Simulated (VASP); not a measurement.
# Al (P6_3/mmc) in VASP: a series of runs

Runs on Al. Level: LDA. Tasks: single point.

All numbers are computed with VASP 6.6.1; they aren't measurements. Logs are shortened: lines on timing, memory, paths and dates and some standing lists are left out, and cuts for length are marked.

### Step 1. The cell of the first run

It takes space group P6_3/mmc (No. 194, hexagonal). The conventional cell has a = 2.812 Å, b = 2.812 Å, c = 4.867 Å, α = 90.00°, β = 90.00°, γ = 120.00°. Within 3.7 Å of Al (site symmetry -6m2) lie 12 Al at 2.81 to 2.93 Å.

This isn't the form of Al at room conditions, which is fcc.

### Step 2. Single point, LDA

Contents of INCAR:

```
PREC     = Accurate       # precision mode
ENCUT    = 500            # plane-wave cutoff, eV
EDIFF    = 1E-6           # SCF threshold, eV
ISMEAR   = 1              # smearing method
SIGMA    = 0.1            # smearing width, eV
LREAL    = F              # projectors in reciprocal space
LASPH    = T              # aspherical terms in the spheres
NELM     = 120            # most SCF steps
ALGO     = Normal         # electronic algorithm
ISIF     = 2              # what is computed and relaxed
LWAVE    = F              # write WAVECAR
LCHARG   = T              # write CHGCAR
GGA      = CA             # functional
LELF     = T              # ELF
LVHAR    = T            
NBANDS   = 10             # bands
GGA_COMPAT= F
```

Contents of KPOINTS:

```
Automatic mesh
0
Gamma
  12 12 6
```

Contents of POSCAR:

```
Al
1.0
    2.8124550000      0.0000000000      0.0000000000
   -1.4062280000      2.4356580000      0.0000000000
    0.0000000000      0.0000000000      4.8668500000
Al
2
Direct
    0.6666666667      0.3333333333      0.7500000000
    0.3333333333      0.6666666667      0.2500000000
```

Potentials or basis: VASP PAW LDA potentials, release 64 (Al).

On the command line:

```sh
$ cat potpaw_LDA.64/Al/POTCAR > POTCAR
$ mpirun -np 1 vasp_std > vasp.out
```

OUTCAR:

```text
PREC = Accurate
   ENCUT = 500
   EDIFF = 1E-6
   ISMEAR = 1
   LREAL = F
   LASPH = T
   NELM = 120
   ISIF = 2
   GGA = CA

 ion  position               nearest neighbor table
   1  0.667  0.333  0.750-   2 2.93   2 2.93   2 2.93   2 2.93   2 2.93   2 2.93
   2  0.333  0.667  0.250-   1 2.93   1 2.93   1 2.93   1 2.93   1 2.93   1 2.93

  LATTYP: Found a hexagonal cell.
 ALAT       =     2.8124550000
 C/A-ratio  =     1.7304632430

  Lattice vectors:

 A1 = (   2.8124550000,   0.0000000000,   0.0000000000)
 A2 = (  -1.4062280000,   2.4356580000,   0.0000000000)
 A3 = (   0.0000000000,   0.0000000000,   4.8668500000)

Analysis of symmetry for initial positions (statically):
=====================================================================
 Subroutine PRICEL returns:
 Original cell was already a primitive cell.

 Routine SETGRP: Setting up the symmetry group for a
 hexagonal supercell.

 Subroutine GETGRP returns: Found 24 space group operations
 (whereof 12 operations were pure point group operations)
 out of a pool of 24 trial point group operations.

The static configuration has the point symmetry D_3d.
 The point group associated with its full space group is D_6h.

Analysis of symmetry for dynamics (positions and initial velocities):
=====================================================================
 Subroutine PRICEL returns:
 Original cell was already a primitive cell.

 Routine SETGRP: Setting up the symmetry group for a
 hexagonal supercell.

 Subroutine GETGRP returns: Found 24 space group operations
 (whereof 12 operations were pure point group operations)
 out of a pool of 24 trial point group operations.

The dynamic configuration has the point symmetry D_3d.
 The point group associated with its full space group is D_6h.

 Subroutine INISYM returns: Found 24 space group operations
 (whereof 12 operations are pure point group operations),
 and found     1 'primitive' translations

----------------------------------------------------------------------------------------

                                     Primitive cell

  volume of cell :      33.3388

  direct lattice vectors                    reciprocal lattice vectors
     2.812455000  0.000000000  0.000000000     0.355561245  0.205283409  0.000000000
    -1.406228000  2.435658000  0.000000000     0.000000000  0.410566672  0.000000000
     0.000000000  0.000000000  4.866850000     0.000000000  0.000000000  0.205471712

  length of vectors
     2.812455000  2.812455703  4.866850000     0.410566775  0.410566672  0.205471712

  position of ions in fractional coordinates (direct lattice)
     0.666666667  0.333333333  0.750000000
     0.333333333  0.666666667  0.250000000

  ion indices of the primitive-cell ions
   primitive index   ion index
                 1           1
                 2           2

----------------------------------------------------------------------------------------

 KPOINTS: Automatic mesh

Automatic generation of k-mesh.
 Grid dimensions read from file:
 generate k-points for:   12   12    6

 Generating k-lattice:

  Cartesian coordinates                     Fractional coordinates (reciprocal lattice)
     0.029630104  0.017106951  0.000000000     0.083333333  0.000000000  0.000000000
     0.000000000  0.034213889  0.000000000     0.000000000  0.083333333  0.000000000
     0.000000000  0.000000000  0.034245285     0.000000000  0.000000000  0.166666667

  Length of vectors
     0.034213898  0.034213889  0.034245285

  Shift w.r.t. Gamma in fractional coordinates (k-lattice)
     0.000000000  0.000000000  0.000000000

 Subroutine IBZKPT returns following result:
 ===========================================

 Found     76 irreducible k-points:

 Following reciprocal coordinates:
            Coordinates               Weight
  0.000000  0.000000  0.000000      1.000000
  0.083333  0.000000  0.000000      6.000000
  0.166667  0.000000  0.000000      6.000000
  0.250000 -0.000000  0.000000      6.000000
  0.333333  0.000000  0.000000      6.000000
  0.416667 -0.000000  0.000000      6.000000
[... 16 lines left out ...]
  0.250000 -0.000000  0.166667     12.000000
  0.333333  0.000000  0.166667     12.000000
 [... further k-points ...]
   k-points           NKPTS =     76   k-points in BZ     NKDIM =     76   number of bands    NBANDS=     10
   number of dos      NEDOS =    301   number of ions     NIONS =      2
   total plane-waves  NPLWV =  20736
   dimension x,y,z NGX =    24 NGY =   24 NGZ =   36
   dimension x,y,z NGXF=    48 NGYF=   48 NGZF=   72
   ions per type =               2
   NGX,Y,Z   is equivalent  to a cutoff of  14.19, 14.19, 12.30 a.u.
   NGXF,Y,Z  is equivalent  to a cutoff of  28.37, 28.37, 24.59 a.u.
 SYSTEM =  unknown system
   PREC   = accura    normal or accurate (medium, high low for compatibility)
   ISTART =      0    job   : 0-new  1-cont  2-samecut
   ICHARG =      2    charge: 1-file 2-atom 10-const
   ISPIN  =      1    spin polarized calculation?
   LNONCOLLINEAR =      F non collinear calculations
   LSORBIT =      F    spin-orbit coupling
   LASPH  =      T    aspherical Exc in radial PAW
   ENCUT  =  500.0 eV  36.75 Ry    6.06 a.u.   5.13  5.13  8.87*2*pi/ulx,y,z
   NELM   =    120;   NELMIN=  2; NELMDL= -5     # of ELM steps
   EDIFF  = 0.1E-05   stopping-criterion for ELM
   LREAL  =      F    real-space projection
   EDIFFG = 0.1E-04   stopping-criterion for IOM
   NSW    =      0    number of steps for IOM
   IBRION =     -1    ionic relax: 0-MD 1-quasi-New 2-CG
   NFREE  =      0    steps in history (QN), initial steepest desc. (CG)
   ISIF   =      2    stress and relaxation
   ISYM   =      2    0-nonsym 1-usesym 2-fastsym
   POTIM  = 0.5000    time-step for ionic-motion
   TEBEG  =    0.0;   TEEND  =   0.0 temperature during run
   PSTRESS=    0.0 pullay stress
   NELECT =       6.0000    total number of electrons
   NUPDOWN=      -1.0000    fix difference up-down
   EMIN   =  10.00;   EMAX   =-10.00  energy-range for DOS
   EFERMI =   0.00;   METHOD = LEGACY
   ISMEAR =     1;   SIGMA  =   0.10  broadening in eV -4-tet -1-fermi 0-gaus
   EFERMI_NEDOS =   21; number of points for ismear=-14 and -15
   IALGO  =     38    algorithm
   IMIX   =      4    mixing-type and parameters
     AMIX     =   0.40;   BMIX     =  1.00
     AMIX_MAG =   1.60;   BMIX_MAG =  1.00
  volume/ion in A,a.u.               =      16.67       112.49
  Fermi-wavevector in a.u.,A,eV,Ry     =   0.924291  1.746656 11.623641  0.854313
  Thomas-Fermi vector in A             =   2.050021
   LORBIT       =      0    0 simple, 1 ext, 2 COOP (PROOUT), +10 PAW based schemes
   GGA     = CA    functional components
   LHFCALC =     F    Hartree Fock is set to
   AEXX    =    0.0000 exact exchange contribution
   IVDW    =     0    specifies the selected vdW correction
   LEPSILON=     F    determine dielectric tensor
   LRPA    =     F    only Hartree local field effects (RPA)
 non-spin polarized calculation
 Methfessel and Paxton  Order N= 1 SIGMA  =   0.10
  energy-cutoff  :      500.00
  volume of cell :       33.34
 maximum number of plane-waves:       864
 NGX is ok and might be reduce to    24

 number of electron       6.0000000 magnetization

 Free energy of the ion-electron system (eV)
  ---------------------------------------------------
  ext. energy  EPLUGINS =         0.00000000
  ---------------------------------------------------
  free energy    TOTEN  =        -8.28269976 eV

  energy without entropy =       -8.28295522  energy(sigma->0) =       -8.28278491

 E-fermi :   7.6815     XC(G=0): -10.3057

 val. band max:        7.6685539973   @ k =   0.3333   0.0833   0.5000
 cond. band min:       7.7622708371   @ k =   0.4167   0.0833   0.0000
 fundamental gap:      0.0937168398
 Fermi energy:         7.6815290820

 k-point     1 :       0.0000    0.0000    0.0000
  band No.  band energies     occupation
      1      -3.3498      2.00000
      2       2.6022      2.00000
      3       2.9038      2.00000
      4      18.8117      0.00000
      5      18.9881      0.00000
      6      18.9881      0.00000
      7      19.2858      0.00000
      8      19.2858      0.00000
      9      19.8957      0.00000
     10      22.3287      0.00000

 k-point     2 :       0.0833    0.0000    0.0000
  band No.  band energies     occupation
      1      -3.1770      2.00000
      2       2.7717      2.00000
      3       3.0650      2.00000
      4      16.2667      0.00000
      5      17.5141      0.00000
      6      18.4562      0.00000
      7      19.8109      0.00000
      8      19.9620      0.00000
      9      21.0358      0.00000
     10      21.5075      0.00000

 k-point     3 :       0.1667    0.0000    0.0000
  band No.  band energies     occupation
      1      -2.6600      2.00000
      2       3.2766      2.00000
      3       3.5485      2.00000
      4      13.1237      0.00000
      5      16.1971      0.00000
      6      17.2986      0.00000
      7      18.3622      0.00000
      8      18.8279      0.00000
      9      20.6593      0.00000
     10      20.7228      0.00000

 k-point     4 :       0.2500   -0.0000    0.0000
  band No.  band energies     occupation
      1      -1.8027      2.00000
      2       4.1027      2.00000
      3       4.3541      2.00000
      4      10.1573      0.00000
      5      15.1743      0.00000
      6      15.2387      0.00000
      7      15.9743      0.00000
      8      16.9275      0.00000
      9      19.9970      0.00000
     10      20.8091      0.00000
[... 222 lines left out ...]
 k-point    22 :       0.1667    0.0000    0.1667
  band No.  band energies     occupation
      1      -2.4879      2.00000
      2       1.5793      2.00000
      3       5.5493      2.00000
      4      13.2590      0.00000
      5      16.3429      0.00000
      6      16.6065      0.00000
      7      16.7773      0.00000
      8      18.5177      0.00000
      9      19.7943      0.00000
     10      20.4789      0.00000

 k-point    23 :       0.2500   -0.0000    0.1667
  band No.  band energies     occupation
      1      -1.6316      2.00000
      2       2.4104      2.00000
      3       6.3399      2.00000
      4      10.3168      0.00000
      5      14.0003      0.00000
      6      15.3207      0.00000
      7      16.4598      0.00000
      8      17.3734      0.00000
      9      18.7476      0.00000
     10      18.8104      0.00000

 k-point    24 :       0.3333    0.0000    0.1667
  band No.  band energies     occupation
      1      -0.4421      2.00000
      2       3.5558      2.00000
      3       7.1471      2.00000
      4       7.9128     -0.00512
      5      11.4022      0.00000
      6      14.5919      0.00000
      7      14.9198      0.00000
      8      16.1887      0.00000
      9      18.1007      0.00000
     10      18.9744      0.00000

 [... further k-points ...]

------------------------ aborting loop because EDIFF is reached ----------------------------------------

  FORCE on cell =-STRESS in cart. coord.  units (eV):
  Direction    XX          YY          ZZ          XY          YZ          ZX
  --------------------------------------------------------------------------------------
  -------------------------------------------------------------------------------------
  Total       -0.4407255     -0.4407257     -1.1414380      0.0000001      0.0000000     -0.0000000
  in kB      -21.1801440    -21.1801531    -54.8546029      0.0000043      0.0000000     -0.0000000
  external PRESSURE =     -32.4049666 kB  Pullay stress =       0.0000000 kB

 VOLUME and BASIS-vectors are now :
 -----------------------------------------------------------------------------
  energy-cutoff  :      500.00
  volume of cell :       33.34
      direct lattice vectors                 reciprocal lattice vectors
     2.812455000  0.000000000  0.000000000     0.355561245  0.205283409  0.000000000
    -1.406228000  2.435658000  0.000000000     0.000000000  0.410566672  0.000000000
     0.000000000  0.000000000  4.866850000     0.000000000  0.000000000  0.205471712

 POSITION                                       TOTAL-FORCE (eV/Angst)
 -----------------------------------------------------------------------------------
      1.40623      0.81189      3.65014        -0.000000     -0.000000      0.000000
     -0.00000      1.62377      1.21671         0.000000      0.000000      0.000000
 -----------------------------------------------------------------------------------
    total drift:                                0.000000     -0.000000     -0.000000

  FREE ENERGIE OF THE ION-ELECTRON SYSTEM (eV)
  ---------------------------------------------------
  free  energy   TOTEN  =        -8.2826997616 eV

  energy  without entropy=       -8.2829552193  energy(sigma->0) =       -8.28278491
```

Run time: 23 s. Hardware: 1 thread of AMD EPYC 7R13, shared host; peak memory 0.14 GiB.

What came out:

* Free energy: -8.2827 eV
* Pressure: -3.2 GPa
* Band gap on the k mesh: zero (bands 3 and 4 overlap by 6.77 eV)

Levels at points of the mesh, in eV from the Fermi level:
| k point | band 1 | band 2 | band 3 | band 4 | band 5 | band 6 | band 7 | band 8 |
| --- | --- | --- | --- | --- | --- | --- | --- | --- |
| (0.00, 0.00, 0.00) | -11.03 | -5.08 | -4.78 | 11.13 | 11.31 | 11.31 | 11.60 | 11.60 |
| (0.50, 0.00, 0.00) | -5.02 | -4.89 | 0.58 | 0.63 | 1.29 | 1.50 | 6.18 | 7.72 |
| (0.00, 0.00, 0.50) | -9.48 | -9.48 | 2.37 | 2.37 | 12.41 | 12.41 | 12.41 | 12.41 |
| (0.50, 0.00, 0.50) | -3.77 | -3.77 | -3.09 | -3.09 | 7.45 | 7.45 | 7.50 | 7.50 |

Caveat: the cell stands under tension.

### Step 3. Single point, LDA

Contents of INCAR:

```
PREC     = Accurate       # precision mode
ENCUT    = 500            # plane-wave cutoff, eV
EDIFF    = 1E-6           # SCF threshold, eV
ISMEAR   = 1              # smearing method
SIGMA    = 0.1            # smearing width, eV
LREAL    = False          # projectors in reciprocal space
LASPH    = True           # aspherical terms in the spheres
NELM     = 120            # most SCF steps
ALGO     = Normal         # electronic algorithm
ISIF     = 2              # what is computed and relaxed
LWAVE    = False          # write WAVECAR
LCHARG   = False          # write CHGCAR
NBANDS   = 10             # bands
GGA_COMPAT= False
```

Contents of KPOINTS:

```
regular mesh
0
Gamma
  12 12 6
```

POSCAR is that of step 2.

Potentials or basis: VASP PAW LDA potentials, release 64 (Al).

On the command line:

```sh
$ cat potpaw_LDA.64/Al/POTCAR > POTCAR
$ mpirun -np 1 vasp_std > vasp.out
```

Wall time 20 s (1 thread of AMD EPYC 7R13, shared host); peak memory 0.14 GiB.

It converged, with:

* Free energy: -8.2827 eV
* Pressure: -3.2 GPa
* Band gap on the k mesh: zero (bands 3 and 4 overlap by 6.77 eV)

Stress tensor (GPa, compression positive):
```
-2.12  0.00  0.00
 0.00 -2.12  0.00
 0.00  0.00 -5.49
```

Levels at points of the mesh, in eV from the Fermi level:
| k point | band 1 | band 2 | band 3 | band 4 | band 5 | band 6 | band 7 |
| --- | --- | --- | --- | --- | --- | --- | --- |
| (0.00, 0.00, 0.00) | -11.03 | -5.08 | -4.78 | 11.13 | 11.31 | 11.31 | 11.60 |
| (0.50, 0.00, 0.00) | -5.02 | -4.89 | 0.58 | 0.63 | 1.29 | 1.50 | 6.18 |
| (0.00, 0.00, 0.50) | -9.48 | -9.48 | 2.37 | 2.37 | 12.41 | 12.41 | 12.41 |
| (0.50, 0.00, 0.50) | -3.77 | -3.77 | -3.09 | -3.09 | 7.45 | 7.45 | 7.50 |

Caveat: the cell stands under tension.

The gap in the log of VASP goes by the Fermi energy; the results here count the filled bands.